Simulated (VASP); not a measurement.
A run of VASP 6.6.1 is set up as follows.

Contents of INCAR:

```
SYSTEM = Au
  PREC = Accurate
  ENCUT = 500
  EDIFF = 1E-6
  ISMEAR = -1
  SIGMA = 0.05
  LREAL = .False.
  LASPH = .True.
  NELM = 120
  ALGO = Normal
  ISIF = 2
  LWAVE = .False.
  LCHARG = .False.
  GGA = PS
  NBANDS = 18
  GGA_COMPAT = .False.
```

Contents of KPOINTS:

```
Automatic mesh
0
Gamma
  10 10 10
  0 0 0
```

The input POSCAR:

```
Au
1.0
    0.0000000000      3.0803033950      3.0803033950
    3.0803033950      0.0000000000      3.0803033950
    3.0803033950      3.0803033950      0.0000000000
Au
2
Direct
    0.0000000000      0.0000000000      0.0000000000
    0.2500000000      0.2500000000      0.2500000000
```

Potentials or basis: VASP PAW PBE potentials, release 64 (Au).

The run is started by

```bash
$ cat potpaw_PBE.64/Au/POTCAR > POTCAR
$ mpirun -np 1 vasp_std > vasp.out
```

Question: Estimate the band gap on the k mesh.

Answer: Zero (bands 11 and 12 overlap by 0.62 eV).

Question: What does it give for the pressure?

Answer: -3.9 GPa.

Caveat: the cell stands under tension; the PAW data sets were made with another functional, which shifts forces and pressure a little; spin-orbit coupling is left out, which moves the levels of the heavy elements.

The PBEsol single point behind this (2 atoms in its input) took 47 s (wall time) on one MPI rank of Intel Xeon 8259CL. The host was shared with other jobs.
